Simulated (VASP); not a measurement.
# Ti5Al5Ni9Pt (P1) in VASP: notebook

The runs below take Ti5Al5Ni9Pt through single point, with PBE.

Everything below comes from runs of VASP 6.6.1. Logs are shortened: lines on timing, memory, paths and dates and some standing lists are left out, and cuts for length are marked.

**1. The cell of the first run**

The typed cell holds 20 atoms: a = 5.783 Å, b = 6.774 Å, c = 6.756 Å, α = 89.80°, β = 89.91°, γ = 90.46°.

**2. Single point, PBE, collinear spin, ferromagnetic start**

INCAR

```
SYSTEM = Ti5Al5Ni9Pt
PREC     = Accurate       ! precision mode
ENCUT    = 520            ! plane-wave cutoff, eV
EDIFF    = 1E-6           ! SCF threshold, eV
ISMEAR   = 0              ! smearing method
SIGMA    = 0.1            ! smearing width, eV
LREAL    = Auto         
LASPH    = .TRUE.         ! aspherical terms in the spheres
NELM     = 150            ! most SCF steps
ALGO     = Normal         ! electronic algorithm
ISIF     = 2              ! what is computed and relaxed
LWAVE    = .FALSE.        ! write WAVECAR
LCHARG   = .FALSE.        ! write CHGCAR
ISPIN    = 2              ! spin polarisation
MAGMOM   = 0 0 0 0 0 0 0 0 0 0 2 2 2 2 2 2 2 2 2 0 ! initial moments
LORBIT   = 11             ! projections on sites
LMAXMIX  = 4              ! l up to which the mixer works
GGA      = PE             ! functional
ISYM     = 0            
NBANDS   = 108            ! bands
```

KPOINTS

```
Automatic mesh
0
Gamma
  2 2 2
  0.5 0.5 0.5
```

POSCAR

```
Ti5Al5Ni9Pt
1.0
   -0.0235393486     -5.7828591251     -0.0063804088
    6.0532714891      0.0267295530      3.0401604936
   -3.0107718271     -0.0053892655      6.0485931521
Al Ti Ni Pt
5 5 9 1
Direct
    0.2526172988      0.2997533499      0.0994598963
    0.2462882584      0.6997852639      0.9046965388
    0.7457939080      0.3023241465      0.1065301653
    0.7539955077      0.4933060345      0.4956541750
    0.7540209365      0.9000357929      0.2927707187
    0.2443768649      0.4883511934      0.5053421596
    0.7558647348      0.6984329590      0.9081883439
    0.2464505596      0.9048220191      0.2779160060
    0.2440674382      0.0989436543      0.7155723978
    0.7536469475      0.1200992217      0.6936117352
    0.5192317439      0.9982622872      0.9967264286
    0.4805786386      0.1978712596      0.4059216804
    0.5047413108      0.3983208760      0.8003189722
    0.9810463757      1.0088700837      0.9934071185
    1.0173855787      0.1875553140      0.3996399346
   -0.0044956774      0.4013598025      0.8128460529
    0.4905277394      0.5994106189      0.1996932639
    1.0093669461      0.5940741242      0.2031534407
    1.0041318759      0.8059054953      0.5883151149
    0.4978061970      0.8048808599      0.5943124295
```

Potentials or basis: VASP PAW PBE potentials, release 64 (Al, Ti_sv, Ni, Pt).

Run with:

```
$ cat potpaw_PBE.64/Al/POTCAR potpaw_PBE.64/Ti_sv/POTCAR potpaw_PBE.64/Ni/POTCAR potpaw_PBE.64/Pt/POTCAR > POTCAR
$ mpirun -np 1 vasp_std > vasp.out
```

OUTCAR:

```text
SYSTEM = Ti5Al5Ni9Pt
   PREC = Accurate
   ENCUT = 520
   EDIFF = 1E-6
   ISMEAR = 0
   LREAL = Auto
   LASPH = .TRUE.
   NELM = 150
   ISIF = 2
   ISPIN = 2
   LORBIT = 11
   GGA = PE
   ISYM = 0

 ion  position               nearest neighbor table
   1  0.253  0.300  0.099-  17 2.54  16 2.54  18 2.55  15 2.55  12 2.55  13 2.57  14 2.61  11 2.66
                             3 2.85   8 2.93   3 2.93   9 2.93   2 3.01   6 3.03
   2  0.246  0.700  0.905-  18 2.53  17 2.54  16 2.56  11 2.63  13 2.64  20 2.64  19 2.66  14 2.67
                             7 2.84   8 2.88   7 2.95   9 2.99   1 3.01   6 3.06
   3  0.746  0.302  0.107-  14 2.54  16 2.54  11 2.55  18 2.57  13 2.58  17 2.58  12 2.63  15 2.65
                             1 2.85   1 2.93   4 2.93   7 3.00   5 3.00  10 3.06
   4  0.754  0.493  0.496-  18 2.55  13 2.59  12 2.61  17 2.62  19 2.63  16 2.64  15 2.66  20 2.67
                             6 2.84  10 2.86   3 2.93   6 2.95   5 3.07   7 3.12
   5  0.754  0.900  0.293-  11 2.51  14 2.51  19 2.55  15 2.57  20 2.59  17 2.61  18 2.63  12 2.69
                             8 2.85   8 2.94   7 2.94   3 3.00   4 3.07  10 3.10
   6  0.244  0.488  0.505-  12 2.50  15 2.52  18 2.56  13 2.57  16 2.59  17 2.61  19 2.63  20 2.66
                             4 2.84   4 2.95   1 3.03   2 3.06
   7  0.756  0.698  0.908-  11 2.53  14 2.53  16 2.54  18 2.58  17 2.58  13 2.60  19 2.69  20 2.69
                             2 2.84   5 2.94   2 2.95   3 3.00   4 3.12
   8  0.246  0.905  0.278-  15 2.48  11 2.54  12 2.55  18 2.56  14 2.56  17 2.57  19 2.60  20 2.68
                             5 2.85   2 2.88   1 2.93   5 2.94
   9  0.244  0.099  0.716-  14 2.49  19 2.56  11 2.57  15 2.58  12 2.58  13 2.58  16 2.60  20 2.62
[... 9 lines left out ...]
  14  0.981  0.009  0.993-   9 2.49   5 2.51  10 2.53   7 2.53   3 2.54   8 2.56   1 2.61  11 2.67
                             2 2.67  16 2.92  15 3.01  19 3.07
  15  0.017  0.188  0.400-   8 2.48   6 2.52  10 2.54   1 2.55   5 2.57   9 2.58   3 2.65   4 2.66
                            12 2.68  19 2.88  14 3.01  18 3.05
  16  0.996  0.401  0.813-  10 2.49   7 2.54   3 2.54   1 2.54   2 2.56   6 2.59   9 2.60   4 2.64
                            13 2.84  14 2.92  13 2.95  18 2.95
  17  0.491  0.599  0.200-   1 2.54   2 2.54   8 2.57   7 2.58   3 2.58   6 2.61   5 2.61   4 2.62
                            18 2.78  18 3.00  20 3.01  13 3.03  11 3.03  12 3.05
  18  0.009  0.594  0.203-   2 2.53   1 2.55   4 2.55   8 2.56   6 2.56   3 2.57   7 2.58   5 2.63
                            17 2.78  16 2.95  19 2.98  17 3.00  15 3.05
  19  0.004  0.806  0.588-   5 2.55   9 2.56   8 2.60   6 2.63   4 2.63   2 2.66  10 2.68   7 2.69
                            20 2.86  15 2.88  20 2.93  18 2.98  14 3.07
  20  0.498  0.805  0.594-   5 2.59   9 2.62   2 2.64   6 2.66   4 2.67   8 2.68  10 2.68   7 2.69
                            19 2.86  19 2.93  12 2.95  17 3.01  11 3.02  13 3.08

IMPORTANT INFORMATION: All symmetrisations will be switched off!
NOSYMM: (Re-)initialisation of all symmetry stuff for point group C_1.

----------------------------------------------------------------------------------------

                                     Primitive cell

  volume of cell :     264.6597

  direct lattice vectors                    reciprocal lattice vectors
    -0.023539349 -5.782859125 -0.006380409     0.000672790 -0.172927780  0.000180813
     6.053271489  0.026729553  3.040160494     0.132162936 -0.000610557  0.065785405
    -3.010771827 -0.005389265  6.048593152    -0.066427388  0.000124466  0.132262651

  length of vectors
     5.782910554  6.773875258  6.756497255     0.172929183  0.147631751  0.148006831

  position of ions in fractional coordinates (direct lattice)
     0.252617299  0.299753350  0.099459896
     0.246288258  0.699785264  0.904696539
     0.745793908  0.302324146  0.106530165
     0.753995508  0.493306035  0.495654175
     0.754020936  0.900035793  0.292770719
     0.244376865  0.488351193  0.505342160
[... 12 lines left out ...]
     0.004131876  0.805905495  0.588315115
     0.497806197  0.804880860  0.594312430

  ion indices of the primitive-cell ions
   primitive index   ion index
                 1           1
                 2           2
                 3           3
                 4           4
                 5           5
                 6           6
[... 12 lines left out ...]
                19          19
                20          20

----------------------------------------------------------------------------------------

 KPOINTS: Automatic mesh

Automatic generation of k-mesh.
 Grid dimensions read from file:
 generate k-points for:    2    2    2

 Generating k-lattice:

  Cartesian coordinates                     Fractional coordinates (reciprocal lattice)
     0.000336395 -0.086463890  0.000090406     0.500000000  0.000000000  0.000000000
     0.066081468 -0.000305279  0.032892703     0.000000000  0.500000000  0.000000000
    -0.033213694  0.000062233  0.066131325     0.000000000 -0.000000000  0.500000000

  Length of vectors
     0.086464592  0.073815875  0.074003416

  Shift w.r.t. Gamma in fractional coordinates (k-lattice)
     0.500000000  0.500000000  0.500000000

 Subroutine IBZKPT returns following result:
 ===========================================

 Found      4 irreducible k-points:

 Following reciprocal coordinates:
            Coordinates               Weight
  0.250000  0.250000  0.250000      2.000000
 -0.250000  0.250000  0.250000      2.000000
  0.250000 -0.250000  0.250000      2.000000
 -0.250000 -0.250000  0.250000      2.000000
   k-points           NKPTS =      4   k-points in BZ     NKDIM =      4   number of bands    NBANDS=    108
   number of dos      NEDOS =    301   number of ions     NIONS =     20
   total plane-waves  NPLWV = 120000
   dimension x,y,z NGX =    48 NGY =   50 NGZ =   50
   dimension x,y,z NGXF=    96 NGYF=  100 NGZF=  100
   ions per type =               5   5   9   1
   NGX,Y,Z   is equivalent  to a cutoff of  13.80, 12.27, 12.30 a.u.
   NGXF,Y,Z  is equivalent  to a cutoff of  27.60, 24.54, 24.61 a.u.
 SYSTEM =  Ti5Al5Ni9Pt
   PREC   = accura    normal or accurate (medium, high low for compatibility)
   ISTART =      0    job   : 0-new  1-cont  2-samecut
   ICHARG =      2    charge: 1-file 2-atom 10-const
   ISPIN  =      2    spin polarized calculation?
   LNONCOLLINEAR =      F non collinear calculations
   LSORBIT =      F    spin-orbit coupling
   LASPH  =      T    aspherical Exc in radial PAW
   ENCUT  =  520.0 eV  38.22 Ry    6.18 a.u.  10.75 12.59 12.56*2*pi/ulx,y,z
   NELM   =    150;   NELMIN=  2; NELMDL= -5     # of ELM steps
   EDIFF  = 0.1E-05   stopping-criterion for ELM
   LREAL  =      T    real-space projection
   EDIFFG = 0.1E-04   stopping-criterion for IOM
   NSW    =      0    number of steps for IOM
   IBRION =     -1    ionic relax: 0-MD 1-quasi-New 2-CG
   NFREE  =      0    steps in history (QN), initial steepest desc. (CG)
   ISIF   =      2    stress and relaxation
   ISYM   =      0    0-nonsym 1-usesym 2-fastsym
   POTIM  = 0.5000    time-step for ionic-motion
   TEBEG  =    0.0;   TEEND  =   0.0 temperature during run
   PSTRESS=    0.0 pullay stress
   NELECT =     175.0000    total number of electrons
   NUPDOWN=      -1.0000    fix difference up-down
   EMIN   =  10.00;   EMAX   =-10.00  energy-range for DOS
   EFERMI =   0.00;   METHOD = LEGACY
   ISMEAR =     0;   SIGMA  =   0.10  broadening in eV -4-tet -1-fermi 0-gaus
   EFERMI_NEDOS =   21; number of points for ismear=-14 and -15
   IALGO  =     38    algorithm
   IMIX   =      4    mixing-type and parameters
     AMIX     =   0.40;   BMIX     =  1.00
     AMIX_MAG =   1.60;   BMIX_MAG =  1.00
  volume/ion in A,a.u.               =      13.23        89.30
  Fermi-wavevector in a.u.,A,eV,Ry     =   1.426237  2.695197 27.676305  2.034151
  Thomas-Fermi vector in A             =   2.546535
   LORBIT       =     11    0 simple, 1 ext, 2 COOP (PROOUT), +10 PAW based schemes
   GGA     = PE    functional components
   LHFCALC =     F    Hartree Fock is set to
   AEXX    =    0.0000 exact exchange contribution
   IVDW    =     0    specifies the selected vdW correction
   LEPSILON=     F    determine dielectric tensor
   LRPA    =     F    only Hartree local field effects (RPA)
 spin polarized calculation
 Gauss-broadening in eV      SIGMA  =   0.10
  energy-cutoff  :      520.00
  volume of cell :      264.66
 maximum number of plane-waves:      7126
 NGX is ok and might be reduce to    42
   NGX = 21   NGY = 25   NGZ = 25

 number of electron     175.0000010 magnetization       0.2851568

 number of electron     175.0000011 magnetization      -0.0019494

 Free energy of the ion-electron system (eV)
  ---------------------------------------------------
  ext. energy  EPLUGINS =         0.00000000
  ---------------------------------------------------
  free energy    TOTEN  =      -124.61546423 eV

  energy without entropy =     -124.53790639  energy(sigma->0) =     -124.57668531

 E-fermi :   9.6196     XC(G=0): -12.1689

 val. band max:        9.6086895517   @ k =   0.2500   0.2500   0.2500
 cond. band min:       9.6578686519   @ k =  -0.2500  -0.2500   0.2500
 fundamental gap:      0.0491791002
 Fermi energy:         9.6196225590

 spin component 1

 k-point     1 :       0.2500    0.2500    0.2500
  band No.  band energies     occupation
      1     -47.6910      1.00000
      2     -47.6757      1.00000
      3     -47.6582      1.00000
      4     -47.6404      1.00000
      5     -47.6260      1.00000
      6     -24.0400      1.00000
[... 397 lines left out ...]
     98      10.6948      0.00000
     99      10.8277      0.00000
 Fermi energy:         9.6196225590

 spin component 2

 k-point     1 :       0.2500    0.2500    0.2500
  band No.  band energies     occupation
      1     -47.6912      1.00000
      2     -47.6761      1.00000
      3     -47.6582      1.00000
      4     -47.6407      1.00000
      5     -47.6261      1.00000
      6     -24.0401      1.00000
[... 397 lines left out ...]
     98      10.6947      0.00000
     99      10.8275      0.00000
 [bands above 99 left out]

------------------------ aborting loop because EDIFF is reached ----------------------------------------

  FORCE on cell =-STRESS in cart. coord.  units (eV):
  Direction    XX          YY          ZZ          XY          YZ          ZX
  --------------------------------------------------------------------------------------
  -------------------------------------------------------------------------------------
  Total       -0.1321632     -0.0055116      0.0139175     -0.0187667     -0.0099480     -0.1499849
  in kB       -0.8000800     -0.0333657      0.0842529     -0.1136084     -0.0602223     -0.9079677
  external PRESSURE =      -0.2497309 kB  Pullay stress =       0.0000000 kB

 VOLUME and BASIS-vectors are now :
 -----------------------------------------------------------------------------
  energy-cutoff  :      520.00
  volume of cell :      264.66
      direct lattice vectors                 reciprocal lattice vectors
    -0.023539349 -5.782859125 -0.006380409     0.000672790 -0.172927780  0.000180813
     6.053271489  0.026729553  3.040160494     0.132162936 -0.000610557  0.065785405
    -3.010771827 -0.005389265  6.048593152    -0.066427388  0.000124466  0.132262651

 POSITION                                       TOTAL-FORCE (eV/Angst)
 -----------------------------------------------------------------------------------
      1.50909     -1.45337      1.51128         0.008405     -0.005573     -0.027526
      1.50636     -1.41042      7.59803        -0.005336     -0.011337     -0.006299
      1.49176     -4.30531      1.55871        -0.000524      0.004473      0.003152
      1.47607     -4.34974      4.49293         0.002633     -0.013609      0.001573
      4.54895     -4.33792      4.50229        -0.005680      0.003555      0.005259
      1.42890     -1.40287      4.53972         0.028375     -0.000456      0.021629
[... 12 lines left out ...]
      3.10698     -0.00552      6.00853        -0.010451      0.034866     -0.019020
      3.07111     -2.86043      6.03854         0.000215     -0.001463     -0.002588
 -----------------------------------------------------------------------------------
    total drift:                                0.006186     -0.000179     -0.000554

  FREE ENERGIE OF THE ION-ELECTRON SYSTEM (eV)
  ---------------------------------------------------
  free  energy   TOTEN  =      -124.6154642265 eV

  energy  without entropy=     -124.5379063898  energy(sigma->0) =     -124.57668531

 total charge

# of ion       s       p       d       tot
------------------------------------------
    1        0.388   0.392   0.000   0.780
    2        0.388   0.397   0.000   0.785
    3        0.387   0.381   0.000   0.768
    4        0.387   0.387   0.000   0.774
    5        0.392   0.395   0.000   0.787
    6        2.223   6.174   1.860  10.258
[... 12 lines left out ...]
   19        0.497   0.446   8.363   9.307
   20        0.803   0.691   8.048   9.541
--------------------------------------------------
tot         18.502  37.823  92.744 149.068

 magnetization (x)

# of ion       s       p       d       tot
------------------------------------------
    1        0.000   0.000   0.000   0.000
    2        0.000  -0.000   0.000  -0.000
    3        0.000   0.000   0.000   0.000
    4        0.000  -0.000   0.000  -0.000
    5        0.000   0.000   0.000   0.000
    6       -0.000  -0.000  -0.000  -0.000
[... 12 lines left out ...]
   19       -0.000  -0.000  -0.000  -0.000
   20        0.000  -0.000   0.000   0.000
--------------------------------------------------
tot         -0.000  -0.000  -0.001  -0.001
```

Run time: 15 min. Hardware: 1 thread of AMD EPYC 7R43 (Zen 3), shared host; peak memory 0.5 GiB.

Results:

| Property | Result |
| --- | --- |
| Free energy | -124.6155 eV |
| Pressure | 0.0 GPa |
| Largest force | 0.041 eV/Å |
| Net moment | 0.00 μB per cell |
| Valence electrons inside the program's atomic spheres | Al 0.78, 0.79, 0.77 (each value once); Ti 10.26, 10.25, 10.27, 10.28, 10.29; Ni 9.38, 9.37, 9.36, 9.40, 9.39, 9.34, 9.31 (each value once); Pt 9.54 |

Forces in eV/Å, atoms in the order of the input:
```
Al   0.008 -0.006 -0.028
Al  -0.005 -0.011 -0.006
Al  -0.001  0.004  0.003
Al   0.003 -0.014  0.002
Al  -0.006  0.004  0.005
Ti   0.028  0.000  0.022
Ti  -0.006 -0.003 -0.014
Ti  -0.002  0.000  0.000
Ti  -0.010 -0.004 -0.008
Ti  -0.010 -0.011 -0.010
Ni   0.023  0.012  0.014
Ni   0.008 -0.011 -0.009
Ni  -0.009  0.009  0.020
Ni  -0.008 -0.008  0.032
Ni   0.014  0.008 -0.018
Ni   0.021 -0.011  0.005
Ni  -0.032 -0.011 -0.001
Ni  -0.008  0.019  0.012
Ni  -0.010  0.035 -0.019
Pt   0.000 -0.001 -0.003
```

Caveat: the k points lie up to 0.54 Å⁻¹ apart; the moments typed at the start vanished in this run; spin-orbit coupling is left out, which moves the levels of the heavy elements.

**3. Single point, PBE, collinear spin, ferromagnetic start**

This run uses another cell than the first one, of 13.31 Å³/atom.

INCAR

```
SYSTEM = Ti5Al5Ni9Pt
  PREC = Accurate
  ENCUT = 520
  EDIFF = 1E-7
  ISMEAR = 0
  SIGMA = 0.1
  LREAL = Auto
  LASPH = .TRUE.
  NELM = 150
  ALGO = Normal
  ISIF = 2
  LWAVE = .FALSE.
  LCHARG = .FALSE.
  ISPIN = 2
  MAGMOM = 0 0 0 0 0 0 0 0 0 0 2 2 2 2 2 2 2 2 2 0
  LORBIT = 11
  LMAXMIX = 4
  GGA = PE
  NBANDS = 108
  ISYM = 0
```

KPOINTS is that of step 2.

POSCAR

```
Ti5Al5Ni9Pt
1.0
    0.0016562180     -6.2111023478     -0.0073333014
    5.9030686947      0.0020104327      2.9040994142
   -2.9518027707      0.0081614104      5.8087356749
Al Ti Ni Pt
5 5 9 1
Direct
    0.2439917558      0.3081948378      0.1037930317
    0.2533919593      0.5029904639      0.4986351048
    0.2496991380      0.6947068059      0.8983510517
    0.7589114921      0.3062412570      0.1076017001
    0.7481248124      0.5008806785      0.4969738232
    0.7549048417      0.6875199073      0.8907722399
    0.2451685189      0.8934961819      0.2944409435
    0.2464169001      0.1024569954      0.7021840685
    0.7539933368      0.8925377161      0.3162224468
    0.7564832068      0.1196978780      0.6927881594
    0.4852886522      0.1894333415      0.4046444882
    0.4919032611      0.3950908827      0.8069643259
   -0.0219425138     -0.0069973604     -0.0013854638
    0.0153845518      0.1884968321      0.4001825656
    1.0108020750      0.3968106666      0.7959945795
    0.5082865954      0.6049512528      0.1958052948
    0.4858520702      0.8155245881      0.5942916197
    0.9933273686      0.6130050228      0.1928572394
    0.0126575511      0.8103539239      0.6075334054
    0.5175536223      0.0004049628     -0.0012053867
```

Potentials or basis: VASP PAW PBE potentials, release 64 (Al, Ti_sv, Ni, Pt).

Run with:

```
$ cat potpaw_PBE.64/Al/POTCAR potpaw_PBE.64/Ti_sv/POTCAR potpaw_PBE.64/Ni/POTCAR potpaw_PBE.64/Pt/POTCAR > POTCAR
$ mpirun -np 1 vasp_std > vasp.out
```

It took 10 min on 1 thread of Intel Xeon Platinum 8488C (Sapphire Rapids), shared host; peak memory 0.51 GiB.

The run converged. Its results:

- Free energy: -124.2268 eV
- Pressure: -0.1 GPa
- Largest force: 0.053 eV/Å
- Net moment: 0.00 μB per cell
- Valence electrons inside the program's atomic spheres: Al 0.77, 0.76, 0.78 (each value once); Ti 10.26, 10.28, 10.30, 10.27 (each value once); Ni 9.34, 9.35, 9.33, 9.38, 9.37 (each value once); Pt 9.56

Forces on the atoms (eV/Å):
```
Al  -0.003  0.006 -0.004
Al   0.006 -0.007  0.001
Al   0.004  0.001  0.010
Al  -0.013 -0.007 -0.008
Al   0.000  0.007 -0.004
Ti   0.009  0.003 -0.007
Ti   0.008 -0.004 -0.007
Ti  -0.020 -0.001  0.020
Ti   0.029  0.010 -0.001
Ti  -0.043  0.019  0.025
Ni   0.015  0.001 -0.013
Ni   0.028 -0.013 -0.016
Ni   0.007 -0.036 -0.027
Ni   0.025  0.003  0.039
Ni   0.016  0.015 -0.016
Ni  -0.008  0.012  0.009
Ni  -0.021 -0.018  0.006
Ni  -0.006 -0.012  0.015
Ni  -0.022  0.008 -0.016
Pt  -0.009  0.012 -0.007
```

Stress tensor (GPa, compression positive):
```
-0.11  0.06 -0.03
 0.06 -0.11  0.03
-0.03  0.03 -0.06
```

Levels at points of the mesh, in eV from the Fermi level:
Spin up:
| k point | band 85 | band 86 | band 87 | band 88 | band 89 | band 90 |
| --- | --- | --- | --- | --- | --- | --- |
| (0.25, 0.25, 0.25) | -0.35 | -0.26 | -0.16 | -0.04 | 0.12 | 0.30 |
Spin down:
| k point | band 83 | band 84 | band 85 | band 86 | band 87 | band 88 | band 89 | band 90 | band 91 | band 92 |
| --- | --- | --- | --- | --- | --- | --- | --- | --- | --- | --- |
| (0.25, 0.25, 0.25) | -0.58 | -0.48 | -0.35 | -0.26 | -0.16 | -0.04 | 0.12 | 0.30 | 0.40 | 0.48 |

Caveat: the k points lie up to 0.51 Å⁻¹ apart; the moments typed at the start vanished in this run; spin-orbit coupling is left out, which moves the levels of the heavy elements.
